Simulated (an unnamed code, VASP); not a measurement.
# Two plane-wave programs on LaS3

The input INCAR:

```
  PREC = Accurate
  ENCUT = 520
  EDIFF = 1E-6
  ISMEAR = 0
  SIGMA = 0.1
  LREAL = False
  LASPH = True
  NELM = 60
  ALGO = Normal
  ISIF = 2
  LWAVE = False
  LCHARG = False
  GGA = PE
  NBANDS = 22
```

KPOINTS

```
Automatic mesh
0
Gamma
  6 6 4
```

File POSCAR:

```
LaS3
1.0
    4.3982475900      0.0000000000      0.0000000000
   -2.1991237900      3.8089941400      0.0000000000
    0.0000000000      0.0000000000      6.7832188900
La S
1 3
Direct
    0.0000000000      0.0000000000      0.5000000000
    0.3333333300      0.6666666700      0.0000000000
    0.6666666700      0.3333333300      0.0000000000
    0.0000000000      0.0000000000      0.0000000000
```

Input for the unnamed code:

```yaml
crystal:
  lattice:
    - [4.39824759, 0.0, 0.0]
    - [-2.19912379, 3.80899414, 0.0]
    - [0.0, 0.0, 6.78321889]
  atoms:
    - { symbol: La, position: [0.0, 0.0, 0.5] }
    - { symbol: S, position: [0.33333333, 0.66666667, 0.0] }
    - { symbol: S, position: [0.66666667, 0.33333333, 0.0] }
    - { symbol: S, position: [0.0, 0.0, 0.0] }
basis:
  ecutwfc: 420
kpoints:
  mp_grid: { grid: [6, 6, 4] }
hamiltonian:
  xc: pbe
scf:
  occupations: { method: gaussian, width: 0.1 }
  lower_state_search: "off"
output:
  forces: true
  stress: true
  eigenvalues: true
```

Alike in both runs: task single point; functional PBE; k mesh 6 × 6 × 4; occupations gaussian, width 0.1 eV; no spin polarisation.

|  | VASP | unnamed code |
| --- | --- | --- |
| version | VASP 6.6.1 | unnamed code |
| potentials or method | VASP PAW PBE potentials, release 64 (La, S) | scalar-relativistic, plane waves, PAW |
| plane-wave cutoff (eV) | 520 | 420 |
| valence electrons in the cell | 29 | 29 |

The unnamed code gave:

| Item | Value |
| --- | --- |
| gap on the k mesh at the Fermi level (eV) | none |
| pressure (GPa) | -1.5 |
| traceless stress, the component that is largest in VASP (GPa) | -8.91 |

Question: Which values does VASP return?

Answer: gap on the k mesh at the Fermi level (eV): none; pressure (GPa): -1.6; traceless stress, the component that is largest in VASP (GPa): -8.82.

A gap of «none» marks a metal or a gap that the smearing closes.

Neither program's run includes spin-orbit coupling.

Run times:

|  | unnamed code | VASP |
| --- | --- | --- |
| wall time | 1.6 s | not given |
| run on | 1 thread | 1 core |
| processor | Intel Xeon 6975P-C (Granite Rapids) | virtual AMD Turin |
| launch command | `dft run input.yaml --threads 1 --pin off --max-ram 2560MiB --backend cpu --events-out ev --progress --plain --runs-dir out` | `mpirun -np 1 vasp_std > vasp.out` |

Each time is that of a single run on a host shared with other jobs, which can slow it. A time includes anything else that the run computed. The unnamed code was a development build. These times show the scale of the cost.
